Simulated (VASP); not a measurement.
# Ca2Se (P4_2/mnm) in VASP: single point with PBE

Aim: the single point of Ca2Se with PBE.

Program: VASP 6.6.1. These are calculated values, not measurements. Logs are shortened: lines on timing, memory, paths and dates and some standing lists are left out, and cuts for length are marked.

**1. The cell of the first run**

It takes space group P4_2/mnm (No. 136, tetragonal). The conventional cell has a = 6.139 Å, b = 6.139 Å, c = 4.071 Å, α = 90.00°, β = 90.00°, γ = 90.00°. Ca (site symmetry m2m) has 3 Se at 2.64 to 2.65 Å and 1 Ca at 3.41 Å within 3.5 Å. Within 3.5 Å of Se (site symmetry mmm) lie 6 Ca at 2.64 to 2.65 Å.

The cell was generated, and may not be a known phase.

**2. Single point, PBE**

The input, INCAR:

```
  PREC = Accurate
  ENCUT = 500
  EDIFF = 1E-6
  ISMEAR = 0
  SIGMA = 0.1
  LREAL = False
  LASPH = True
  NELM = 120
  ALGO = Normal
  ISIF = 2
  LWAVE = False
  LCHARG = True
  GGA = PE
  LELF = True
  LVHAR = True
  NBANDS = 35
  GGA_COMPAT = False
```

The input, KPOINTS:

```
Automatic mesh
0
Gamma
  4 4 4
```

The input, POSCAR:

```
Ca2Se
1.0
    6.1385267100      0.0000000000      0.0000000000
    0.0000000000      6.1385267100      0.0000000000
    0.0000000000      0.0000000000      4.0709638400
Ca Se
4 2
Direct
    0.3036899900      0.3036899900      0.0000000000
    0.1963100100      0.8036899900      0.5000000000
    0.6963100100      0.6963100100      0.0000000000
    0.8036899900      0.1963100100      0.5000000000
    0.0000000000      0.0000000000      0.0000000000
    0.5000000000      0.5000000000      0.5000000000
```

Potentials or basis: VASP PAW PBE potentials, release 64 (Ca_sv, Se).

The run is started by

```sh
$ cat potpaw_PBE.64/Ca_sv/POTCAR potpaw_PBE.64/Se/POTCAR > POTCAR
$ mpirun -np 1 vasp_std > vasp.out
```

OUTCAR:

```text
PREC = Accurate
   ENCUT = 500
   EDIFF = 1E-6
   ISMEAR = 0
   LREAL = False
   LASPH = True
   NELM = 120
   ISIF = 2
   GGA = PE

 ion  position               nearest neighbor table
   1  0.304  0.304  0.000-   5 2.64   6 2.65   6 2.65
   2  0.196  0.804  0.500-   6 2.64   5 2.65   5 2.65
   3  0.696  0.696  0.000-   5 2.64   6 2.65   6 2.65
   4  0.804  0.196  0.500-   6 2.64   5 2.65   5 2.65
   5  0.000  0.000  0.000-   1 2.64   3 2.64   2 2.65   4 2.65   2 2.65   4 2.65
   6  0.500  0.500  0.500-   2 2.64   4 2.64   3 2.65   1 2.65   1 2.65   3 2.65

  LATTYP: Found a simple tetragonal cell.
 ALAT       =     6.1385267100
 C/A-ratio  =     0.6631825570

  Lattice vectors:

 A1 = (   6.1385267100,   0.0000000000,   0.0000000000)
 A2 = (   0.0000000000,   6.1385267100,   0.0000000000)
 A3 = (   0.0000000000,   0.0000000000,   4.0709638400)

Analysis of symmetry for initial positions (statically):
=====================================================================
 Subroutine PRICEL returns:
 Original cell was already a primitive cell.

 Routine SETGRP: Setting up the symmetry group for a
 simple tetragonal supercell.

 Subroutine GETGRP returns: Found 16 space group operations
 (whereof  8 operations were pure point group operations)
 out of a pool of 16 trial point group operations.

The static configuration has the point symmetry D_2h.
 The point group associated with its full space group is D_4h.

Analysis of symmetry for dynamics (positions and initial velocities):
=====================================================================
 Subroutine PRICEL returns:
 Original cell was already a primitive cell.

 Routine SETGRP: Setting up the symmetry group for a
 simple tetragonal supercell.

 Subroutine GETGRP returns: Found 16 space group operations
 (whereof  8 operations were pure point group operations)
 out of a pool of 16 trial point group operations.

The dynamic configuration has the point symmetry D_2h.
 The point group associated with its full space group is D_4h.

 Subroutine INISYM returns: Found 16 space group operations
 (whereof  8 operations are pure point group operations),
 and found     1 'primitive' translations

----------------------------------------------------------------------------------------

                                     Primitive cell

  volume of cell :     153.4001

  direct lattice vectors                    reciprocal lattice vectors
[... 92 lines left out ...]
   IBRION =     -1    ionic relax: 0-MD 1-quasi-New 2-CG
   NFREE  =      0    steps in history (QN), initial steepest desc. (CG)
   ISIF   =      2    stress and relaxation
   ISYM   =      2    0-nonsym 1-usesym 2-fastsym
   POTIM  = 0.5000    time-step for ionic-motion
   TEBEG  =    0.0;   TEEND  =   0.0 temperature during run
   PSTRESS=    0.0 pullay stress
   NELECT =      52.0000    total number of electrons
   NUPDOWN=      -1.0000    fix difference up-down
   EMIN   =  10.00;   EMAX   =-10.00  energy-range for DOS
   EFERMI =   0.00;   METHOD = LEGACY
   ISMEAR =     0;   SIGMA  =   0.10  broadening in eV -4-tet -1-fermi 0-gaus
   EFERMI_NEDOS =   21; number of points for ismear=-14 and -15
   IALGO  =     38    algorithm
   IMIX   =      4    mixing-type and parameters
     AMIX     =   0.40;   BMIX     =  1.00
     AMIX_MAG =   1.60;   BMIX_MAG =  1.00
  volume/ion in A,a.u.               =      25.57       172.53
  Fermi-wavevector in a.u.,A,eV,Ry     =   1.141478  2.157080 17.728001  1.302971
  Thomas-Fermi vector in A             =   2.278178
   LORBIT       =      0    0 simple, 1 ext, 2 COOP (PROOUT), +10 PAW based schemes
   GGA     = PE    functional components
   LHFCALC =     F    Hartree Fock is set to
   AEXX    =    0.0000 exact exchange contribution
   IVDW    =     0    specifies the selected vdW correction
   LEPSILON=     F    determine dielectric tensor
   LRPA    =     F    only Hartree local field effects (RPA)
 non-spin polarized calculation
 Gauss-broadening in eV      SIGMA  =   0.10
  energy-cutoff  :      500.00
  volume of cell :      153.40
 maximum number of plane-waves:      3927
 NGX is ok and might be reduce to    48
   NGX = 23   NGY = 23   NGZ = 15

 number of electron      52.0000007 magnetization

 Free energy of the ion-electron system (eV)
  ---------------------------------------------------
  ext. energy  EPLUGINS =         0.00000000
  ---------------------------------------------------
  free energy    TOTEN  =       -19.11386318 eV

  energy without entropy =      -19.08193720  energy(sigma->0) =      -19.09790019

 E-fermi :   4.5178     XC(G=0):  -9.2351

 val. band max:        4.4894780743   @ k =   0.0000   0.0000   0.5000
 cond. band min:       4.5350461903   @ k =   0.2500   0.2500   0.0000
 fundamental gap:      0.0455681161
 Fermi energy:         4.5178294992

 k-point     1 :       0.0000    0.0000    0.0000
  band No.  band energies     occupation
      1     -36.6259      2.00000
      2     -36.5863      2.00000
      3     -36.5863      2.00000
      4     -36.5827      2.00000
      5     -18.1523      2.00000
      6     -17.7923      2.00000
[... 673 lines left out ...]
     34       7.6055      0.00000
     35       7.8133      0.00000

------------------------ aborting loop because EDIFF is reached ----------------------------------------

  FORCE on cell =-STRESS in cart. coord.  units (eV):
  Direction    XX          YY          ZZ          XY          YZ          ZX
  --------------------------------------------------------------------------------------
  -------------------------------------------------------------------------------------
  Total       16.5742368     16.5742368     14.6012445      0.0000000      0.0000000      0.0000000
  in kB      173.1085737    173.1085737    152.5017791      0.0000000      0.0000000      0.0000000
  external PRESSURE =     166.2396422 kB  Pullay stress =       0.0000000 kB

 VOLUME and BASIS-vectors are now :
 -----------------------------------------------------------------------------
  energy-cutoff  :      500.00
  volume of cell :      153.40
      direct lattice vectors                 reciprocal lattice vectors
     6.138526710  0.000000000  0.000000000     0.162905539  0.000000000  0.000000000
     0.000000000  6.138526710  0.000000000     0.000000000  0.162905539  0.000000000
     0.000000000  0.000000000  4.070963840     0.000000000  0.000000000  0.245642074

 POSITION                                       TOTAL-FORCE (eV/Angst)
 -----------------------------------------------------------------------------------
      1.86421      1.86421      0.00000        -0.477278     -0.477278     -0.000000
      1.20505      4.93347      2.03548         0.477278     -0.477278      0.000000
      4.27432      4.27432      0.00000         0.477278      0.477278      0.000000
      4.93347      1.20505      2.03548        -0.477278      0.477278      0.000000
      0.00000      0.00000      0.00000         0.000000      0.000000      0.000000
      3.06926      3.06926      2.03548         0.000000      0.000000      0.000000
 -----------------------------------------------------------------------------------
    total drift:                                0.000000      0.000000     -0.000000

  FREE ENERGIE OF THE ION-ELECTRON SYSTEM (eV)
  ---------------------------------------------------
  free  energy   TOTEN  =       -19.1138631845 eV

  energy  without entropy=      -19.0819371965  energy(sigma->0) =      -19.09790019
```

stdout:

```text
POSCAR found type information on POSCAR CaSe
 POSCAR found :  2 types and       6 ions
 scaLAPACK will be used
 LDA part: xc-table for (Slater+PW92), standard interpolation
 POSCAR, INCAR and KPOINTS ok, starting setup
 FFT: planning ... GRIDC
 FFT: planning ... GRID_SOFT
 FFT: planning ... GRID
 WAVECAR not read
 entering main loop
```

Wall time 99 s (1 thread of Intel Xeon (Emerald Rapids), shared host); peak memory 0.28 GiB.

What came out:

| Quantity | Value |
| --- | --- |
| Free energy | -19.1139 eV |
| Pressure | 16.6 GPa |
| Largest force | 0.675 eV/Å |
| Band gap on the k mesh | zero (bands 26 and 27 overlap by 0.58 eV) |

Forces in eV/Å, atoms in the order of the input:
```
Ca  -0.477 -0.477  0.000
Ca   0.477 -0.477  0.000
Ca   0.477  0.477  0.000
Ca  -0.477  0.477  0.000
Se   0.000  0.000  0.000
Se   0.000  0.000  0.000
```

Caveat: the k points lie up to 0.39 Å⁻¹ apart, too coarse for converged energies and pressures of a metal; semilocal functionals underestimate gaps, and a narrow one can read as zero.

The gap in the log of VASP goes by the Fermi energy; the results here count the filled bands.